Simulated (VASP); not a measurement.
# GaN (F-43m) in VASP: further runs

Runs on GaN. Level: PBEsol. Tasks: elastic constants.

Program: VASP 6.6.1. These are calculated values, not measurements. Logs are shortened: lines on timing, memory, paths and dates and some standing lists are left out, and cuts for length are marked.

### 1 The cell of the first run

The structure is cubic, space group F-43m (No. 216). The conventional cell has a = 4.483 Å, b = 4.483 Å, c = 4.483 Å, α = 90.00°, β = 90.00°, γ = 90.00°. Ga (site symmetry -43m) has 4 N at 1.94 Å within 2.6 Å. N (site symmetry -43m) has 4 Ga at 1.94 Å within 2.6 Å.

### 2 Elastic constants, PBEsol

File INCAR:

```
SYSTEM = GaN
PREC     = Accurate       ! precision mode
ENCUT    = 600            ! plane-wave cutoff, eV
EDIFF    = 1E-8           ! SCF threshold, eV
ISMEAR   = 0              ! smearing method
SIGMA    = 0.01           ! smearing width, eV
LREAL    = .False.        ! projectors in reciprocal space
LASPH    = .True.         ! aspherical terms in the spheres
NELM     = 60             ! most SCF steps
ALGO     = Normal         ! electronic algorithm
ISIF     = 3              ! what is computed and relaxed
LWAVE    = .False.        ! write WAVECAR
LCHARG   = .False.        ! write CHGCAR
GGA      = PS             ! functional
IBRION   = 6              ! ionic algorithm
NFREE    = 2            
POTIM    = 0.015          ! step
NSW      = 1              ! ionic steps
```

File KPOINTS:

```
Automatic mesh
0
Gamma
  10 10 10
  0 0 0
```

File POSCAR:

```
GaN
1.0
    0.0000000000      2.2413965612      2.2413965612
    2.2413965612      0.0000000000      2.2413965612
    2.2413965612      2.2413965612      0.0000000000
Ga N
1 1
Direct
    0.0000000000      0.0000000000      0.0000000000
    0.2500000000      0.2500000000      0.2500000000
```

Potentials or basis: VASP PAW PBE potentials, release 64 (Ga_d, N).

Started as:

```console
$ cat potpaw_PBE.64/Ga_d/POTCAR potpaw_PBE.64/N/POTCAR > POTCAR
$ mpirun -np 1 vasp_std > vasp.out
```

OUTCAR:

```text
SYSTEM = GaN
   PREC = Accurate
   ENCUT = 600
   EDIFF = 1E-8
   ISMEAR = 0
   LREAL = .False.
   LASPH = .True.
   NELM = 60
   ISIF = 3
   GGA = PS
   IBRION = 6
   NFREE = 2
   POTIM = 0.015
   NSW = 1

 ion  position               nearest neighbor table
   1  0.000  0.000  0.000-   2 1.94   2 1.94   2 1.94   2 1.94
   2  0.250  0.250  0.250-   1 1.94   1 1.94   1 1.94   1 1.94

  LATTYP: Found a face centered cubic cell.
 ALAT       =     4.4827931224

  Lattice vectors:

 A1 = (   0.0000000000,   2.2413965612,   2.2413965612)
 A2 = (   2.2413965612,   0.0000000000,   2.2413965612)
 A3 = (   2.2413965612,   2.2413965612,   0.0000000000)

Analysis of symmetry for initial positions (statically):
=====================================================================
 Subroutine PRICEL returns:
 Original cell was already a primitive cell.

 Routine SETGRP: Setting up the symmetry group for a
 face centered cubic supercell.

 Subroutine GETGRP returns: Found 24 space group operations
 (whereof 24 operations were pure point group operations)
 out of a pool of 48 trial point group operations.

The static configuration has the point symmetry T_d .

Analysis of symmetry for dynamics (positions and initial velocities):
=====================================================================
 Subroutine PRICEL returns:
 Original cell was already a primitive cell.

 Routine SETGRP: Setting up the symmetry group for a
 face centered cubic supercell.

 Subroutine GETGRP returns: Found 24 space group operations
 (whereof 24 operations were pure point group operations)
 out of a pool of 48 trial point group operations.

The dynamic configuration has the point symmetry T_d .

 Subroutine INISYM returns: Found 24 space group operations
 (whereof 24 operations are pure point group operations),
 and found     1 'primitive' translations

----------------------------------------------------------------------------------------

                                     Primitive cell

  volume of cell :      22.5209

  direct lattice vectors                    reciprocal lattice vectors
     0.000000000  2.241396561  2.241396561    -0.223075206  0.223075206  0.223075206
     2.241396561  0.000000000  2.241396561     0.223075206 -0.223075206  0.223075206
     2.241396561  2.241396561  0.000000000     0.223075206  0.223075206 -0.223075206

  length of vectors
     3.169813416  3.169813416  3.169813416     0.386377591  0.386377591  0.386377591

  position of ions in fractional coordinates (direct lattice)
     0.000000000  0.000000000  0.000000000
     0.250000000  0.250000000  0.250000000

  ion indices of the primitive-cell ions
   primitive index   ion index
                 1           1
                 2           2

----------------------------------------------------------------------------------------

 KPOINTS: Automatic mesh

Automatic generation of k-mesh.
 Grid dimensions read from file:
 generate k-points for:   10   10   10

 Generating k-lattice:

  Cartesian coordinates                     Fractional coordinates (reciprocal lattice)
    -0.022307521  0.022307521  0.022307521     0.100000000  0.000000000  0.000000000
     0.022307521 -0.022307521  0.022307521     0.000000000  0.100000000  0.000000000
[... 109 lines left out ...]

------------------------ aborting loop because EDIFF is reached ----------------------------------------

  FORCE on cell =-STRESS in cart. coord.  units (eV):
  Direction    XX          YY          ZZ          XY          YZ          ZX
  --------------------------------------------------------------------------------------
  -------------------------------------------------------------------------------------
  Total        0.2214921      0.2214921      0.2214921     -0.0000000      0.0000000     -0.0000000
  in kB       15.7573324     15.7573324     15.7573324     -0.0000000      0.0000000     -0.0000000
  external PRESSURE =      15.7573324 kB  Pullay stress =       0.0000000 kB
[... 89 lines left out ...]
  FREE ENERGIE OF THE ION-ELECTRON SYSTEM (eV)
  ---------------------------------------------------
  free  energy   TOTEN  =       -13.1153430137 eV

  energy  without entropy=      -13.1153430137  energy(sigma->0) =      -13.11534301

[... ionic steps 4 to 14 ...]

--------------------------------------- Ionic step       15  -------------------------------------------

 number of electron      18.0000002 magnetization

------------------------ aborting loop because EDIFF is reached ----------------------------------------
[... 67 lines left out ...]
--------------------------------------- Ionic step       17  -------------------------------------------

 number of electron      18.0000003 magnetization

 Free energy of the ion-electron system (eV)
  ---------------------------------------------------
  ext. energy  EPLUGINS =         0.00000000
  ---------------------------------------------------
  free energy    TOTEN  =       -13.12165963 eV

  energy without entropy =      -13.12165963  energy(sigma->0) =      -13.12165963

 E-fermi :   5.4333     XC(G=0): -11.9890

 val. band max:        5.3558543440   @ k =   0.0000   0.0000   0.0000
 cond. band min:       7.1134297809   @ k =   0.0000   0.0000   0.0000
 fundamental gap:      1.7575754369
 Fermi energy:         5.4333294618

 k-point     1 :       0.0000    0.0000    0.0000
  band No.  band energies     occupation
      1     -10.7471      2.00000
      2      -8.0980      2.00000
      3      -8.0920      2.00000
      4      -8.0872      2.00000
      5      -7.7506      2.00000
      6      -7.7505      2.00000
      7       5.2965      2.00000
      8       5.3276      2.00000
      9       5.3559      2.00000
     10       7.1134      0.00000
     11      15.6079      0.00000
     12      15.6304      0.00000
     13      15.6554      0.00000
[... 354 lines left out ...]
  band No.  band energies     occupation
      1      -9.6811      2.00000
      2      -7.9609      2.00000
      3      -7.8537      2.00000
      4      -7.8513      2.00000
      5      -7.6860      2.00000
      6      -6.8561      2.00000
      7       0.2172      2.00000
      8       2.7900      2.00000
      9       3.1029      2.00000
     10       9.6956      0.00000
     11      12.5196      0.00000
     12      16.0874      0.00000
     13      18.2583      0.00000

 [... further k-points ...]
[... 5 lines left out ...]
  --------------------------------------------------------------------------------------
  -------------------------------------------------------------------------------------
  Total        0.2210922      0.2256184      0.2256184      0.0000000      0.1312854      0.0000000
  in kB       15.7288859     16.0508829     16.0508829      0.0000000      9.3398748      0.0000000
  external PRESSURE =      15.9435506 kB  Pullay stress =       0.0000000 kB
[... 17 lines left out ...]
  FREE ENERGIE OF THE ION-ELECTRON SYSTEM (eV)
  ---------------------------------------------------
  free  energy   TOTEN  =       -13.1216596283 eV

  energy  without entropy=      -13.1216596283  energy(sigma->0) =      -13.12165963

 INTERNAL STRAIN TENSORS FROM STRAINED CELLS
 ============================================

 INTERNAL STRAIN TENSOR FOR ION    1 for displacements in x,y,z  (eV/Angst):
          X           Y           Z          XY          YZ          ZX
  --------------------------------------------------------------------------------
  x    -0.00000    -0.00000    -0.00000     0.00000     8.75677     0.00000
  y    -0.00000     0.00000    -0.00000    -0.00000    -0.00000     8.75796
  z    -0.00000     0.00000    -0.00000     8.75544    -0.00000     0.00000

 INTERNAL STRAIN TENSORS FROM DISPLACED ATOMS
 ============================================

 INTERNAL STRAIN TENSOR FOR ION    1 for displacements in x,y,z  (eV/Angst):
          X           Y           Z          XY          YZ          ZX
  --------------------------------------------------------------------------------
  x     0.00000     0.00000     0.00000     0.00000     8.75146     0.00000
  y     0.00000    -0.00000     0.00000     0.00000     0.00000     8.75146
  z     0.00000     0.00000     0.00000     8.75146     0.00000     0.00000

 INTERNAL STRAIN TENSOR FOR ION    2 for displacements in x,y,z  (eV/Angst):
          X           Y           Z          XY          YZ          ZX
  --------------------------------------------------------------------------------
  x     0.00000     0.00000     0.00000     0.00000    -8.75141     0.00000
  y     0.00000     0.00000     0.00000     0.00000     0.00000    -8.75141
  z     0.00000     0.00000     0.00000    -8.75141     0.00000     0.00000

 Eigenvectors and eigenvalues of the dynamical matrix
 ----------------------------------------------------

   1 f  =   16.224480 THz   101.941417 2PiTHz  541.190413 cm-1    67.099029 meV
             X         Y         Z           dx          dy          dz
      0.000000  0.000000  0.000000     0.000000    0.409087   -0.000000
      1.120698  1.120698  1.120698     0.000000   -0.912495   -0.000000
[... 21 lines left out ...]
   6 f/i=    0.002694 THz     0.016924 2PiTHz    0.089849 cm-1     0.011140 meV
             X         Y         Z           dx          dy          dz
      0.000000  0.000000  0.000000    -0.880954   -0.236251   -0.027464
      1.120698  1.120698  1.120698    -0.394946   -0.105915   -0.012313

--------------------------------------------------------------------------------------------------------

 ELASTIC MODULI CONTR FROM IONIC RELAXATION (kBar)
 Direction    XX          YY          ZZ          XY          YZ          ZX
 --------------------------------------------------------------------------------
 XX          -0.0000     -0.0000     -0.0000      0.0000     -0.0000      0.0000
 YY          -0.0000     -0.0000     -0.0000     -0.0000     -0.0000      0.0000
 ZZ          -0.0000     -0.0000     -0.0000     -0.0000     -0.0000      0.0000
 XY           0.0000     -0.0000     -0.0000   -433.7399      0.0000      0.0000
 YZ          -0.0000     -0.0000     -0.0000      0.0000   -433.7399      0.0000
 ZX           0.0000      0.0000      0.0000      0.0000      0.0000   -433.7399
 --------------------------------------------------------------------------------

 TOTAL ELASTIC MODULI (kBar)
 Direction    XX          YY          ZZ          XY          YZ          ZX
 --------------------------------------------------------------------------------
 XX        2747.0519   1522.0470   1522.0470      0.0000     -0.0000      0.0000
 YY        1522.0470   2747.0519   1522.0470      0.0000     -0.0000      0.0000
 ZZ        1522.0470   1522.0470   2747.0519     -0.0000     -0.0000      0.0000
 XY           0.0000      0.0000     -0.0000   1544.4920      0.0000      0.0000
 YZ          -0.0000     -0.0000     -0.0000      0.0000   1544.4920      0.0000
 ZX           0.0000      0.0000      0.0000      0.0000      0.0000   1544.4920
 --------------------------------------------------------------------------------
```

Run time: 22 min. Hardware: 1 thread of Intel Xeon 8259CL, shared host; peak memory 0.33 GiB.

Results:

* Elastic constants C11, C12, C44: 276, 154, 154 GPa
* Voigt bulk modulus: 195 GPa
* Highest phonon frequency at Γ, LO-TO splitting left out: 541 cm⁻¹

Phonon frequencies in cm⁻¹ (negative: imaginary):
| q point | frequencies |
| --- | --- |
| (0.000, 0.000, 0.000) | 0 0 0 541 541 541 |

Elastic tensor in Voigt notation (GPa, in the Cartesian axes of the cell as first typed):
```
276 154 154   0   0   0
154 276 154   0   0   0
154 154 276   0   0   0
  0   0   0 154   0   0
  0   0   0   0 154   0
  0   0   0   0   0 154
```

Clamped-ion elastic tensor (GPa):
```
276 154 154   0   0   0
154 276 154   0   0   0
154 154 276   0   0   0
  0   0   0 198   0   0
  0   0   0   0 198   0
  0   0   0   0   0 198
```

On the elastic constants: the cell is under a pressure of 1.6 GPa, the mean of the first three numbers on the first "in kB" line of OUTCAR. With IBRION = 6, VASP's tables follow a convention in which the nine constants of the upper-left block (C11, C12, …, C33) lack the cell's pressure, while stability, moduli and sound speeds follow from the slopes of stress against strain, which include it. So 1.6 GPa was added to those nine, and the others, such as C44, are unchanged. That makes C11 276 GPa in place of 275, and the Voigt bulk modulus 195 GPa in place of 193. The table in the OUTCAR excerpt is as VASP printed it.

Caveat: the cell is under stress, which shifts elastic constants; the PAW data sets were made with another functional, which shifts forces and pressure a little.

### 3 Elastic constants, PBEsol

This run uses another cell than the first one, of 11.32 Å³/atom.

File INCAR:

```
PREC     = Accurate       # precision mode
ENCUT    = 600            # plane-wave cutoff, eV
EDIFF    = 1E-8           # SCF threshold, eV
ISMEAR   = 0              # smearing method
SIGMA    = 0.01           # smearing width, eV
LREAL    = F              # projectors in reciprocal space
LASPH    = T              # aspherical terms in the spheres
NELM     = 100            # most SCF steps
ALGO     = Normal         # electronic algorithm
ISIF     = 3              # what is computed and relaxed
LWAVE    = F              # write WAVECAR
LCHARG   = T              # write CHGCAR
GGA      = PS             # functional
NBANDS   = 16             # bands
IBRION   = 6              # ionic algorithm
NFREE    = 2            
POTIM    = 0.015          # step
NSW      = 1              # ionic steps
```

File KPOINTS:

```
Automatic mesh
0
Gamma
  10 10 10
```

File POSCAR:

```
GaN
1.0
    0.0000000000      2.2451919159      2.2451919159
    2.2451919159      0.0000000000      2.2451919159
    2.2451919159      2.2451919159      0.0000000000
Ga N
1 1
Direct
    0.0000000000      0.0000000000      0.0000000000
    0.2500000000      0.2500000000      0.2500000000
```

Potentials or basis: VASP PAW PBE potentials, release 64 (Ga_d, N).

Started as:

```console
$ cat potpaw_PBE.64/Ga_d/POTCAR potpaw_PBE.64/N/POTCAR > POTCAR
$ mpirun -np 1 vasp_std > vasp.out
```

Run time: 31 min. Hardware: 1 thread of Intel Xeon 8259CL, shared host; peak memory 0.35 GiB.

The run converged. Its results:

```
Elastic constants C11, C12, C44                         : 272, 149, 154 GPa
Voigt bulk modulus                                      : 190 GPa
Highest phonon frequency at Γ, LO-TO splitting left out : 537 cm⁻¹
```

Phonon frequencies in cm⁻¹ (negative: imaginary):
```tsv
q point	frequencies
(0.000, 0.000, 0.000)	0 0 0 537 537 537
```

Elastic tensor in Voigt notation (GPa, in the Cartesian axes of the cell as first typed):
```
272 149 149   0   0   0
149 272 149   0   0   0
149 149 272   0   0   0
  0   0   0 154   0   0
  0   0   0   0 154   0
  0   0   0   0   0 154
```

Clamped-ion elastic tensor (GPa):
```
272 149 149   0   0   0
149 272 149   0   0   0
149 149 272   0   0   0
  0   0   0 195   0   0
  0   0   0   0 195   0
  0   0   0   0   0 195
```

Caveat: the PAW data sets were made with another functional, which shifts forces and pressure a little.

### 4 Elastic constants, PBEsol

This run uses another cell than the first one, of 11.38 Å³/atom.

File INCAR:

```
SYSTEM = GaN
ALGO = Normal ; EDIFF = 1E-8
ENCUT = 600 ; GGA = PS
IBRION = 6 ; ISIF = 3
ISMEAR = 0 ; LASPH = .True.
LCHARG = .False. ; LREAL = .False.
LWAVE = .False. ; NBANDS = 16
NELM = 80 ; NFREE = 2
NSW = 1 ; POTIM = 0.015
PREC = Accurate ; SIGMA = 0.01
```

File KPOINTS:

```
k-points
0
Gamma
  10 10 10
  0 0 0
```

File POSCAR:

```
GaN
1.0
    0.0000000000      2.2491407153      2.2491407153
    2.2491407153      0.0000000000      2.2491407153
    2.2491407153      2.2491407153      0.0000000000
Ga N
1 1
Direct
    0.0000000000      0.0000000000      0.0000000000
    0.2500000000      0.2500000000      0.2500000000
```

Started as:

```console
$ cat potpaw_PBE.64/Ga_d/POTCAR potpaw_PBE.64/N/POTCAR > POTCAR
$ mpirun -np 1 vasp_std > vasp.out
```

Run time: 31 min. Hardware: 1 thread of Intel Xeon 8259CL, shared host; peak memory 0.35 GiB.

The run converged. Its results:

* Elastic constants C11, C12, C44: 268, 145, 153 GPa
* Voigt bulk modulus: 186 GPa
* Highest phonon frequency at Γ, LO-TO splitting left out: 533 cm⁻¹

Phonon frequencies in cm⁻¹ (negative: imaginary):
| q point | frequencies |
| --- | --- |
| (0.000, 0.000, 0.000) | 0 0 0 533 533 533 |

Elastic tensor in Voigt notation (GPa, in the Cartesian axes of the cell as first typed):
```
268 145 145   0   0   0
145 268 145   0   0   0
145 145 268   0   0   0
  0   0   0 153   0   0
  0   0   0   0 153   0
  0   0   0   0   0 153
```

Clamped-ion elastic tensor (GPa):
```
268 145 145   0   0   0
145 268 145   0   0   0
145 145 268   0   0   0
  0   0   0 191   0   0
  0   0   0   0 191   0
  0   0   0   0   0 191
```

Caveat: the PAW data sets were made with another functional, which shifts forces and pressure a little.
